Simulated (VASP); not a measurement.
# La3GaN (P1) in VASP: a series of runs

La3GaN is run at these levels: PBE; tasks: single point.

All numbers are computed with VASP 6.6.1; they aren't measurements. Logs are shortened: lines on timing, memory, paths and dates and some standing lists are left out, and cuts for length are marked.

## Step 1: The cell of the first run

The typed cell holds 5 atoms: a = 4.966 Å, b = 4.957 Å, c = 4.997 Å, α = 89.33°, β = 89.91°, γ = 90.09°.

## Step 2: Single point, PBE

INCAR

```
PREC = Accurate ; ENCUT = 520
EDIFF = 1E-6 ; ISMEAR = -1
SIGMA = 0.05 ; LREAL = False
LASPH = True ; NELM = 200
ALGO = Normal ; ISIF = 2
LWAVE = False ; LCHARG = False
GGA = PE ; NBANDS = 34
GGA_COMPAT = False ; LMAXMIX = 6
```

KPOINTS

```
regular mesh
0
Gamma
  3 3 3
```

POSCAR

```
La3GaN
1.0
    4.9656860000     -0.0038090000      0.0039130000
   -0.0038090000      4.9573950000      0.0289930000
    0.0039130000      0.0289930000      4.9972280000
Ga N La
1 1 3
Direct
    0.0100675356     -0.0150693889      0.9903859725
    0.4868238381      0.5014392431      0.5107755400
    0.4730919348      0.4871544747      0.0055134009
    0.9890077734      0.4769094146      0.5089429536
    0.4859551357      0.0132800657      0.4916866768
```

Potentials or basis: VASP PAW PBE potentials, release 64 (Ga_d, N, La).

Launch:

```bash
$ cat potpaw_PBE.64/Ga_d/POTCAR potpaw_PBE.64/N/POTCAR potpaw_PBE.64/La/POTCAR > POTCAR
$ mpirun -np 1 vasp_std > vasp.out
```

OUTCAR:

```text
PREC = Accurate
   ENCUT = 520
   EDIFF = 1E-6
   ISMEAR = -1
   LREAL = False
   LASPH = True
   NELM = 200
   ISIF = 2
   GGA = PE

 ion  position               nearest neighbor table
   1  0.010  0.985  0.990-
   2  0.487  0.501  0.511-   5 2.42   3 2.47   4 2.47   4 2.50   3 2.53   5 2.54
   3  0.473  0.487  0.006-   2 2.47   2 2.53   5 3.36   4 3.46   4 3.48   5 3.50   4 3.56   5 3.59
                             4 3.59   5 3.64
   4  0.989  0.477  0.509-   2 2.47   2 2.50   5 3.38   5 3.39   3 3.46   3 3.48   3 3.56   3 3.59
                             5 3.63   5 3.65
   5  0.486  0.013  0.492-   2 2.42   2 2.54   3 3.36   4 3.38   4 3.39   3 3.50   3 3.59   4 3.63
                             3 3.64   4 3.65

  LATTYP: Found a triclinic cell.
 ALAT       =     4.9656890026
 B/A-ratio  =     1.4176123368
 C/A-ratio  =     1.7298197061
 COS(alpha) =     0.0001853367
 COS(beta)  =     0.5798897898
 COS(gamma) =     0.7042993584

  Lattice vectors:

 A1 = (  -4.9656860000,   0.0038090000,  -0.0039130000)
 A2 = (  -4.9617730000,   0.0328020000,   4.9933150000)
 A3 = (  -4.9734080000,   4.9322110000,  -4.9721480000)

Analysis of symmetry for initial positions (statically):
=====================================================================
 Subroutine PRICEL returns:
 Original cell was already a primitive cell.

 Routine SETGRP: Setting up the symmetry group for a
 triclinic supercell.

 Subroutine GETGRP returns: Found  1 space group operations
 (whereof  1 operations were pure point group operations)
 out of a pool of  2 trial point group operations.

The static configuration has the point symmetry C_1 .

Analysis of symmetry for dynamics (positions and initial velocities):
=====================================================================
 Subroutine PRICEL returns:
 Original cell was already a primitive cell.

 Routine SETGRP: Setting up the symmetry group for a
 triclinic supercell.

 Subroutine GETGRP returns: Found  1 space group operations
 (whereof  1 operations were pure point group operations)
 out of a pool of  2 trial point group operations.

The dynamic configuration has the point symmetry C_1 .

 Subroutine INISYM returns: Found  1 space group operations
 (whereof  1 operations are pure point group operations),
 and found     1 'primitive' translations

----------------------------------------------------------------------------------------

                                     Primitive cell

  volume of cell :     123.0118

  direct lattice vectors                    reciprocal lattice vectors
     4.965686000 -0.003809000  0.003913000     0.201382289  0.000155659 -0.000158592
    -0.003809000  4.957395000  0.028993000     0.000155659  0.201725811 -0.001170498
     0.003913000  0.028993000  4.997228000    -0.000158592 -0.001170498  0.200117857

  length of vectors
     4.965689003  4.957481244  4.997313637     0.201382412  0.201729267  0.200121343

  position of ions in fractional coordinates (direct lattice)
     0.010067536  0.984930611  0.990385973
     0.486823838  0.501439243  0.510775540
     0.473091935  0.487154475  0.005513401
     0.989007773  0.476909415  0.508942954
     0.485955136  0.013280066  0.491686677

  ion indices of the primitive-cell ions
   primitive index   ion index
                 1           1
                 2           2
                 3           3
                 4           4
                 5           5

----------------------------------------------------------------------------------------

 KPOINTS: regular mesh

Automatic generation of k-mesh.
 Grid dimensions read from file:
 generate k-points for:    3    3    3

 Generating k-lattice:

  Cartesian coordinates                     Fractional coordinates (reciprocal lattice)
     0.067127430  0.000051886 -0.000052864     0.333333333 -0.000000000  0.000000000
     0.000051886  0.067241937 -0.000390166     0.000000000  0.333333333  0.000000000
    -0.000052864 -0.000390166  0.066705952     0.000000000  0.000000000  0.333333333

  Length of vectors
     0.067127471  0.067243089  0.066707114

  Shift w.r.t. Gamma in fractional coordinates (k-lattice)
     0.000000000  0.000000000  0.000000000

 Subroutine IBZKPT returns following result:
 ===========================================

 Found     14 irreducible k-points:

 Following reciprocal coordinates:
            Coordinates               Weight
  0.000000  0.000000  0.000000      1.000000
  0.333333 -0.000000 -0.000000      2.000000
 -0.000000  0.333333  0.000000      2.000000
  0.333333  0.333333 -0.000000      2.000000
 -0.333333  0.333333  0.000000      2.000000
  0.000000 -0.000000  0.333333      2.000000
  0.333333  0.000000  0.333333      2.000000
 -0.333333  0.000000  0.333333      2.000000
 -0.000000  0.333333  0.333333      2.000000
  0.333333  0.333333  0.333333      2.000000
 -0.333333  0.333333  0.333333      2.000000
  0.000000 -0.333333  0.333333      2.000000
  0.333333 -0.333333  0.333333      2.000000
 -0.333333 -0.333333  0.333333      2.000000
   k-points           NKPTS =     14   k-points in BZ     NKDIM =     14   number of bands    NBANDS=     34
   number of dos      NEDOS =    301   number of ions     NIONS =      5
   total plane-waves  NPLWV =  64000
   dimension x,y,z NGX =    40 NGY =   40 NGZ =   40
   dimension x,y,z NGXF=    80 NGYF=   80 NGZF=   80
   ions per type =               1   1   3
   NGX,Y,Z   is equivalent  to a cutoff of  13.39, 13.41, 13.31 a.u.
   NGXF,Y,Z  is equivalent  to a cutoff of  26.78, 26.83, 26.61 a.u.
 SYSTEM =  unknown system
   PREC   = accura    normal or accurate (medium, high low for compatibility)
   ISTART =      0    job   : 0-new  1-cont  2-samecut
   ICHARG =      2    charge: 1-file 2-atom 10-const
   ISPIN  =      1    spin polarized calculation?
   LNONCOLLINEAR =      F non collinear calculations
   LSORBIT =      F    spin-orbit coupling
   LASPH  =      T    aspherical Exc in radial PAW
   ENCUT  =  520.0 eV  38.22 Ry    6.18 a.u.   9.23  9.22  9.29*2*pi/ulx,y,z
   NELM   =    200;   NELMIN=  2; NELMDL= -5     # of ELM steps
   EDIFF  = 0.1E-05   stopping-criterion for ELM
   LREAL  =      F    real-space projection
   EDIFFG = 0.1E-04   stopping-criterion for IOM
   NSW    =      0    number of steps for IOM
   IBRION =     -1    ionic relax: 0-MD 1-quasi-New 2-CG
   NFREE  =      0    steps in history (QN), initial steepest desc. (CG)
   ISIF   =      2    stress and relaxation
   ISYM   =      2    0-nonsym 1-usesym 2-fastsym
   POTIM  = 0.5000    time-step for ionic-motion
   TEBEG  =    0.0;   TEEND  =   0.0 temperature during run
   PSTRESS=    0.0 pullay stress
   NELECT =      51.0000    total number of electrons
   NUPDOWN=      -1.0000    fix difference up-down
   EMIN   =  10.00;   EMAX   =-10.00  energy-range for DOS
   EFERMI =   0.00;   METHOD = LEGACY
   ISMEAR =    -1;   SIGMA  =   0.05  broadening in eV -4-tet -1-fermi 0-gaus
   EFERMI_NEDOS =   21; number of points for ismear=-14 and -15
   IALGO  =     38    algorithm
   IMIX   =      4    mixing-type and parameters
     AMIX     =   0.40;   BMIX     =  1.00
     AMIX_MAG =   1.60;   BMIX_MAG =  1.00
  volume/ion in A,a.u.               =      24.60       166.02
  Fermi-wavevector in a.u.,A,eV,Ry     =   1.220720  2.306826 20.274815  1.490157
  Thomas-Fermi vector in A             =   2.355927
   LORBIT       =      0    0 simple, 1 ext, 2 COOP (PROOUT), +10 PAW based schemes
   GGA     = PE    functional components
   LHFCALC =     F    Hartree Fock is set to
   AEXX    =    0.0000 exact exchange contribution
   IVDW    =     0    specifies the selected vdW correction
   LEPSILON=     F    determine dielectric tensor
   LRPA    =     F    only Hartree local field effects (RPA)
 non-spin polarized calculation
  energy-cutoff  :      520.00
  volume of cell :      123.01
 maximum number of plane-waves:      3326
 NGX is ok and might be reduce to    40
   NGX = 19   NGY = 19   NGZ = 19

 number of electron      51.0000001 magnetization

 Free energy of the ion-electron system (eV)
  ---------------------------------------------------
  ext. energy  EPLUGINS =         0.00000000
  ---------------------------------------------------
  free energy    TOTEN  =       -29.80473436 eV

  energy without entropy =      -29.77091973  energy(sigma->0) =      -29.78782704

 E-fermi :   8.4499     XC(G=0): -10.3084

 val. band max:        8.4442610561   @ k =   0.3333  -0.0000  -0.0000
 cond. band min:       8.5052192411   @ k =  -0.3333   0.0000   0.3333
 fundamental gap:      0.0609581850
 Fermi energy:         8.4498902681

 k-point     1 :       0.0000    0.0000    0.0000
  band No.  band energies     occupation
      1     -24.3985      2.00000
      2     -23.9637      2.00000
      3     -23.9274      2.00000
      4      -8.9657      2.00000
      5      -8.9351      2.00000
      6      -8.8753      2.00000
[... 26 lines left out ...]
     33      10.5687      0.00000
     34      10.5952      0.00000

 k-point     2 :       0.3333   -0.0000   -0.0000
  band No.  band energies     occupation
      1     -24.3064      2.00000
      2     -24.0442      2.00000
      3     -23.9407      2.00000
      4      -9.0449      2.00000
      5      -8.7907      2.00000
      6      -8.6355      2.00000
[... 26 lines left out ...]
     33      10.4465      0.00000
     34      10.5814      0.00000

 k-point     3 :      -0.0000    0.3333    0.0000
  band No.  band energies     occupation
      1     -24.3179      2.00000
      2     -24.0148      2.00000
      3     -23.9579      2.00000
      4      -8.9591      2.00000
      5      -8.7642      2.00000
      6      -8.7565      2.00000
[... 26 lines left out ...]
     33      10.4727      0.00000
     34      10.5205      0.00000
[... 334 lines left out ...]
 k-point    13 :       0.3333   -0.3333    0.3333
  band No.  band energies     occupation
      1     -24.1776      2.00000
      2     -24.0719      2.00000
      3     -24.0318      2.00000
      4     -10.2379      2.00000
      5      -8.5441      2.00000
      6      -8.4981      2.00000
[... 26 lines left out ...]
     33      10.4186      0.00000
     34      10.5314      0.00000

 k-point    14 :      -0.3333   -0.3333    0.3333
  band No.  band energies     occupation
      1     -24.1770      2.00000
      2     -24.0679      2.00000
      3     -24.0364      2.00000
      4     -10.2362      2.00000
      5      -8.5408      2.00000
      6      -8.4911      2.00000
[... 26 lines left out ...]
     33      10.4288      0.00000
     34      10.5080      0.00000

------------------------ aborting loop because EDIFF is reached ----------------------------------------

  FORCE on cell =-STRESS in cart. coord.  units (eV):
  Direction    XX          YY          ZZ          XY          YZ          ZX
  --------------------------------------------------------------------------------------
  -------------------------------------------------------------------------------------
  Total        3.7950502      3.9432800      3.2087266     -0.0231714     -0.3042092      0.0252997
  in kB       49.4289555     51.3595861     41.7923333     -0.3017975     -3.9621986      0.3295176
  external PRESSURE =      47.5269583 kB  Pullay stress =       0.0000000 kB

 VOLUME and BASIS-vectors are now :
 -----------------------------------------------------------------------------
  energy-cutoff  :      520.00
  volume of cell :      123.01
      direct lattice vectors                 reciprocal lattice vectors
     4.965686000 -0.003809000  0.003913000     0.201382289  0.000155659 -0.000158592
    -0.003809000  4.957395000  0.028993000     0.000155659  0.201725811 -0.001170498
     0.003913000  0.028993000  4.997228000    -0.000158592 -0.001170498  0.200117857

 POSITION                                       TOTAL-FORCE (eV/Angst)
 -----------------------------------------------------------------------------------
      0.05012      4.91137      4.97778        -0.232267      0.022727      0.097888
      2.41750      2.49879      2.56890        -0.008738      0.016105     -0.197311
      2.34739      2.41337      0.04353         0.326862      0.445371     -0.073943
      4.91128      2.37522      2.56100        -0.259079      0.559363     -0.013613
      2.41497      0.07824      2.45936         0.173222     -1.043567      0.186979
 -----------------------------------------------------------------------------------
    total drift:                               -0.000858      0.001315      0.000718

  FREE ENERGIE OF THE ION-ELECTRON SYSTEM (eV)
  ---------------------------------------------------
  free  energy   TOTEN  =       -29.8047343623 eV

  energy  without entropy=      -29.7709197275  energy(sigma->0) =      -29.78782704
```

It took 75 s on 1 thread of Intel Xeon 8481C, shared host; peak memory 0.28 GiB.

What came out:

| Property | Result |
| --- | --- |
| Free energy | -29.8047 eV |
| Pressure | 4.8 GPa |
| Largest force | 1.074 eV/Å |
| Band gap on the k mesh | zero (an odd number of electrons rules out a gap without spin polarisation) |

Forces on the atoms (eV/Å):
```
Ga  -0.232  0.023  0.098
N   -0.009  0.016 -0.197
La   0.327  0.445 -0.074
La  -0.259  0.559 -0.014
La   0.173 -1.044  0.187
```

Caveat: the k points lie up to 0.42 Å⁻¹ apart, too coarse for converged energies and pressures of a metal; spin-orbit coupling is left out, which moves the levels of the heavy elements; forces of over 1 eV/Å act on the atoms, so gaps and moduli don't describe the material at rest.

(Continued in part 2 of 2.)

The gap in the log of VASP goes by the Fermi energy; the results here count the filled bands.